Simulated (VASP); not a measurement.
# Te (Pm-3m) in VASP: further runs

The runs below take Te through single point, with PBE.

All numbers are computed with VASP 6.6.1; they aren't measurements. Logs are shortened: lines on timing, memory, paths and dates and some standing lists are left out, and cuts for length are marked.

## 1. The cell of the first run

It takes space group Pm-3m (No. 221, cubic). Conventional cell: a = 3.135 Å, b = 3.135 Å, c = 3.135 Å, α = 90.00°, β = 90.00°, γ = 90.00°. Te (site symmetry m-3m) has 6 Te at 3.14 Å within 4.1 Å.

This isn't the form of Te at room conditions, which is trigonal, of chains.

## 2. Single point, PBE (30.82 Å³/atom)

Input file INCAR:

```
PREC = Accurate
ENCUT = 500
EDIFF = 1E-6
ISMEAR = -1
SIGMA = 0.03
LREAL = False
LASPH = True
NELM = 120
ALGO = Normal
ISIF = 2
LWAVE = False
LCHARG = False
GGA = PE
NBANDS = 9
GGA_COMPAT = False
```

Input file KPOINTS:

```
Automatic mesh
0
Gamma
  11 11 11
```

Input file POSCAR:

```
Te
1.0
    3.1352754966      0.0000000000      0.0000000000
    0.0000000000      3.1352754966      0.0000000000
    0.0000000000      0.0000000000      3.1352754966
Te
1
Direct
    0.0000000000      0.0000000000      0.0000000000
```

Potentials or basis: VASP PAW PBE potentials, release 64 (Te).

Command:

```
$ cat potpaw_PBE.64/Te/POTCAR > POTCAR
$ mpirun -np 1 vasp_std > vasp.out
```

OUTCAR:

```text
PREC = Accurate
   ENCUT = 500
   EDIFF = 1E-6
   ISMEAR = -1
   LREAL = False
   LASPH = True
   NELM = 120
   ISIF = 2
   GGA = PE

 ion  position               nearest neighbor table
   1  0.000  0.000  0.000-

  LATTYP: Found a simple cubic cell.
 ALAT       =     3.1352754966

  Lattice vectors:

 A1 = (   3.1352754966,   0.0000000000,   0.0000000000)
 A2 = (   0.0000000000,   3.1352754966,   0.0000000000)
 A3 = (   0.0000000000,   0.0000000000,   3.1352754966)

Analysis of symmetry for initial positions (statically):
=====================================================================
 Subroutine PRICEL returns:
 Original cell was already a primitive cell.

 Routine SETGRP: Setting up the symmetry group for a
 simple cubic supercell.

 Subroutine GETGRP returns: Found 48 space group operations
 (whereof 48 operations were pure point group operations)
 out of a pool of 48 trial point group operations.

The static configuration has the point symmetry O_h .

Analysis of symmetry for dynamics (positions and initial velocities):
=====================================================================
 Subroutine PRICEL returns:
 Original cell was already a primitive cell.

 Routine SETGRP: Setting up the symmetry group for a
 simple cubic supercell.

 Subroutine GETGRP returns: Found 48 space group operations
 (whereof 48 operations were pure point group operations)
 out of a pool of 48 trial point group operations.

The dynamic configuration has the point symmetry O_h .

 Subroutine INISYM returns: Found 48 space group operations
 (whereof 48 operations are pure point group operations),
 and found     1 'primitive' translations

----------------------------------------------------------------------------------------

                                     Primitive cell

  volume of cell :      30.8196

  direct lattice vectors                    reciprocal lattice vectors
     3.135275497  0.000000000  0.000000000     0.318951238  0.000000000  0.000000000
     0.000000000  3.135275497  0.000000000     0.000000000  0.318951238  0.000000000
     0.000000000  0.000000000  3.135275497     0.000000000  0.000000000  0.318951238

  length of vectors
     3.135275497  3.135275497  3.135275497     0.318951238  0.318951238  0.318951238

  position of ions in fractional coordinates (direct lattice)
     0.000000000  0.000000000  0.000000000

  ion indices of the primitive-cell ions
   primitive index   ion index
                 1           1

----------------------------------------------------------------------------------------

 KPOINTS: Automatic mesh

Automatic generation of k-mesh.
 Grid dimensions read from file:
 generate k-points for:   11   11   11

 Generating k-lattice:

  Cartesian coordinates                     Fractional coordinates (reciprocal lattice)
     0.028995567  0.000000000  0.000000000     0.090909091  0.000000000  0.000000000
     0.000000000  0.028995567  0.000000000     0.000000000  0.090909091  0.000000000
     0.000000000  0.000000000  0.028995567     0.000000000  0.000000000  0.090909091

  Length of vectors
     0.028995567  0.028995567  0.028995567

  Shift w.r.t. Gamma in fractional coordinates (k-lattice)
     0.000000000  0.000000000  0.000000000

 Subroutine IBZKPT returns following result:
 ===========================================

 Found     56 irreducible k-points:

 Following reciprocal coordinates:
            Coordinates               Weight
  0.000000  0.000000  0.000000      1.000000
  0.090909  0.000000  0.000000      6.000000
  0.181818  0.000000  0.000000      6.000000
  0.272727  0.000000  0.000000      6.000000
  0.363636  0.000000  0.000000      6.000000
  0.454545  0.000000  0.000000      6.000000
[... 16 lines left out ...]
  0.181818  0.090909  0.090909     24.000000
  0.272727  0.090909  0.090909     24.000000
 [... further k-points ...]
   k-points           NKPTS =     56   k-points in BZ     NKDIM =     56   number of bands    NBANDS=      9
   number of dos      NEDOS =    301   number of ions     NIONS =      1
   total plane-waves  NPLWV =  13824
   dimension x,y,z NGX =    24 NGY =   24 NGZ =   24
   dimension x,y,z NGXF=    48 NGYF=   48 NGZF=   48
   ions per type =               1
   NGX,Y,Z   is equivalent  to a cutoff of  12.73, 12.73, 12.73 a.u.
   NGXF,Y,Z  is equivalent  to a cutoff of  25.45, 25.45, 25.45 a.u.
 SYSTEM =  unknown system
   PREC   = accura    normal or accurate (medium, high low for compatibility)
   ISTART =      0    job   : 0-new  1-cont  2-samecut
   ICHARG =      2    charge: 1-file 2-atom 10-const
   ISPIN  =      1    spin polarized calculation?
   LNONCOLLINEAR =      F non collinear calculations
   LSORBIT =      F    spin-orbit coupling
   LASPH  =      T    aspherical Exc in radial PAW
   ENCUT  =  500.0 eV  36.75 Ry    6.06 a.u.   5.72  5.72  5.72*2*pi/ulx,y,z
   NELM   =    120;   NELMIN=  2; NELMDL= -5     # of ELM steps
   EDIFF  = 0.1E-05   stopping-criterion for ELM
   LREAL  =      F    real-space projection
   EDIFFG = 0.1E-04   stopping-criterion for IOM
   NSW    =      0    number of steps for IOM
   IBRION =     -1    ionic relax: 0-MD 1-quasi-New 2-CG
   NFREE  =      0    steps in history (QN), initial steepest desc. (CG)
   ISIF   =      2    stress and relaxation
   ISYM   =      2    0-nonsym 1-usesym 2-fastsym
   POTIM  = 0.5000    time-step for ionic-motion
   TEBEG  =    0.0;   TEEND  =   0.0 temperature during run
   PSTRESS=    0.0 pullay stress
   NELECT =       6.0000    total number of electrons
   NUPDOWN=      -1.0000    fix difference up-down
   EMIN   =  10.00;   EMAX   =-10.00  energy-range for DOS
   EFERMI =   0.00;   METHOD = LEGACY
   ISMEAR =    -1;   SIGMA  =   0.03  broadening in eV -4-tet -1-fermi 0-gaus
   EFERMI_NEDOS =   21; number of points for ismear=-14 and -15
   IALGO  =     38    algorithm
   IMIX   =      4    mixing-type and parameters
     AMIX     =   0.40;   BMIX     =  1.00
     AMIX_MAG =   1.60;   BMIX_MAG =  1.00
  volume/ion in A,a.u.               =      30.82       207.98
  Fermi-wavevector in a.u.,A,eV,Ry     =   0.948818  1.793006 12.248719  0.900255
  Thomas-Fermi vector in A             =   2.077042
   LORBIT       =      0    0 simple, 1 ext, 2 COOP (PROOUT), +10 PAW based schemes
   GGA     = PE    functional components
   LHFCALC =     F    Hartree Fock is set to
   AEXX    =    0.0000 exact exchange contribution
   IVDW    =     0    specifies the selected vdW correction
   LEPSILON=     F    determine dielectric tensor
   LRPA    =     F    only Hartree local field effects (RPA)
 non-spin polarized calculation
  energy-cutoff  :      500.00
  volume of cell :       30.82
 maximum number of plane-waves:       800
 NGX is ok and might be reduce to    24
   NGX = 11   NGY = 11   NGZ = 11

 number of electron       5.9999999 magnetization

 Free energy of the ion-electron system (eV)
  ---------------------------------------------------
  ext. energy  EPLUGINS =         0.00000000
  ---------------------------------------------------
  free energy    TOTEN  =        -3.08279367 eV

  energy without entropy =       -3.08097965  energy(sigma->0) =       -3.08188666

 E-fermi :   7.2096     XC(G=0):  -9.5375

 val. band max:        7.1975588382   @ k =   0.4545   0.1818   0.1818
 cond. band min:       7.2237759160   @ k =   0.3636   0.1818   0.1818
 fundamental gap:      0.0262170779
 Fermi energy:         7.2096317590

 k-point     1 :       0.0000    0.0000    0.0000
  band No.  band energies     occupation
      1      -6.8360      2.00000
      2       8.4906      0.00000
      3       8.4906      0.00000
      4       8.4906      0.00000
      5      13.2024      0.00000
      6      13.2024      0.00000
      7      13.9697      0.00000
      8      25.0790      0.00000
      9      25.0790      0.00000

 k-point     2 :       0.0909    0.0000    0.0000
  band No.  band energies     occupation
      1      -6.7314      2.00000
      2       7.3506      0.01804
      3       8.5861      0.00000
      4       8.5861      0.00000
      5      13.2961      0.00000
      6      13.7188      0.00000
      7      14.8981      0.00000
      8      23.4272      0.00000
      9      23.4272      0.00000

 k-point     3 :       0.1818    0.0000    0.0000
  band No.  band energies     occupation
      1      -6.4267      2.00000
      2       5.3524      2.00000
      3       8.8575      0.00000
      4       8.8575      0.00000
      5      13.5726      0.00000
      6      14.1163      0.00000
      7      17.3760      0.00000
      8      21.5838      0.00000
      9      21.5838      0.00000

 k-point     4 :       0.2727    0.0000    0.0000
  band No.  band energies     occupation
      1      -5.9565      2.00000
      2       3.4324      2.00000
      3       9.2548      0.00000
      4       9.2548      0.00000
      5      14.0118      0.00000
      6      14.6722      0.00000
      7      19.6598      0.00000
      8      19.9759      0.00000
      9      19.9759      0.00000
[... 205 lines left out ...]
 k-point    22 :       0.0909    0.0909    0.0909
  band No.  band energies     occupation
      1      -6.5221      2.00000
      2       7.5023      0.00012
      3       7.5023      0.00012
      4       7.6389      0.00000
      5      14.7636      0.00000
      6      14.7636      0.00000
      7      15.3887      0.00000
      8      21.8441      0.00000
      9      21.8454      0.00000

 k-point    23 :       0.1818    0.0909    0.0909
  band No.  band energies     occupation
      1      -6.2171      2.00000
      2       5.5503      2.00000
      3       7.7769      0.00000
      4       7.8861      0.00000
      5      15.0278      0.00000
      6      15.3965      0.00000
      7      17.3909      0.00000
      8      19.9152      0.00000
      9      20.3805      0.00000

 k-point    24 :       0.2727    0.0909    0.0909
  band No.  band energies     occupation
      1      -5.7464      2.00000
      2       3.6325      2.00000
      3       8.1831      0.00000
      4       8.3186      0.00000
      5      15.4342      0.00000
      6      15.6764      0.00000
      7      18.1692      0.00000
      8      18.2458      0.00000
      9      20.9520      0.00000

 [... further k-points ...]
[... 5 lines left out ...]
  --------------------------------------------------------------------------------------
  -------------------------------------------------------------------------------------
  Total        0.6895029      0.6895029      0.6895029      0.0000000     -0.0000000      0.0000000
  in kB       35.8442527     35.8442527     35.8442527      0.0000000     -0.0000000      0.0000000
  external PRESSURE =      35.8442527 kB  Pullay stress =       0.0000000 kB

 VOLUME and BASIS-vectors are now :
 -----------------------------------------------------------------------------
  energy-cutoff  :      500.00
  volume of cell :       30.82
      direct lattice vectors                 reciprocal lattice vectors
     3.135275497  0.000000000  0.000000000     0.318951238  0.000000000  0.000000000
     0.000000000  3.135275497  0.000000000     0.000000000  0.318951238  0.000000000
     0.000000000  0.000000000  3.135275497     0.000000000  0.000000000  0.318951238

 POSITION                                       TOTAL-FORCE (eV/Angst)
 -----------------------------------------------------------------------------------
      0.00000      0.00000      0.00000         0.000000      0.000000      0.000000
 -----------------------------------------------------------------------------------
    total drift:                               -0.000000      0.000000      0.000000

  FREE ENERGIE OF THE ION-ELECTRON SYSTEM (eV)
  ---------------------------------------------------
  free  energy   TOTEN  =        -3.0827936701 eV

  energy  without entropy=       -3.0809796504  energy(sigma->0) =       -3.08188666
```

Wall time 17 s (1 thread of Intel Xeon 8259CL, shared host); peak memory 0.11 GiB.

What came out:

| Quantity | Value |
| --- | --- |
| Free energy | -3.0828 eV |
| Pressure | 3.6 GPa |
| Band gap on the k mesh | zero (bands 3 and 4 overlap by 5.80 eV) |

Caveat: the cell stands under pressure; spin-orbit coupling is left out, which moves the levels of the heavy elements.

## 3. Single point, PBE (32.11 Å³/atom)

This run uses another cell than the first one, of 32.11 Å³/atom.

Input file INCAR:

```
PREC = Accurate ; ENCUT = 500
EDIFF = 1E-6 ; ISMEAR = -1
SIGMA = 0.03 ; LREAL = F
LASPH = T ; NELM = 120
ALGO = Normal ; ISIF = 2
LWAVE = F ; LCHARG = F
GGA = PE ; NBANDS = 9
GGA_COMPAT = F
```

KPOINTS is that of step 2.

Input file POSCAR:

```
Te
1.0
    3.1785677076      0.0000000000      0.0000000000
    0.0000000000      3.1785677076      0.0000000000
    0.0000000000      0.0000000000      3.1785677076
Te
1
Direct
    0.0000000000      0.0000000000      0.0000000000
```

Potentials or basis: VASP PAW PBE potentials, release 64 (Te).

Command:

```
$ cat potpaw_PBE.64/Te/POTCAR > POTCAR
$ mpirun -np 1 vasp_std > vasp.out
```

Wall time 14 s (1 thread of Intel Xeon 8259CL, shared host); peak memory 0.12 GiB.

It converged, with:

```
Free energy            : -3.1011 eV
Pressure               : 1.1 GPa
Band gap on the k mesh : zero (bands 3 and 4 overlap by 5.51 eV)
```

Levels at points of the mesh, in eV from the Fermi level:
```csv
k point,band 1,band 2,band 3,band 4,band 5,band 6,band 7
"(0.00, 0.00, 0.00)",-13.71,1.24,1.24,1.24,6.05,6.05,6.60
```

Caveat: spin-orbit coupling is left out, which moves the levels of the heavy elements.

[end of part 1 of 2]

The gap in the log of VASP goes by the Fermi energy; the results here count the filled bands.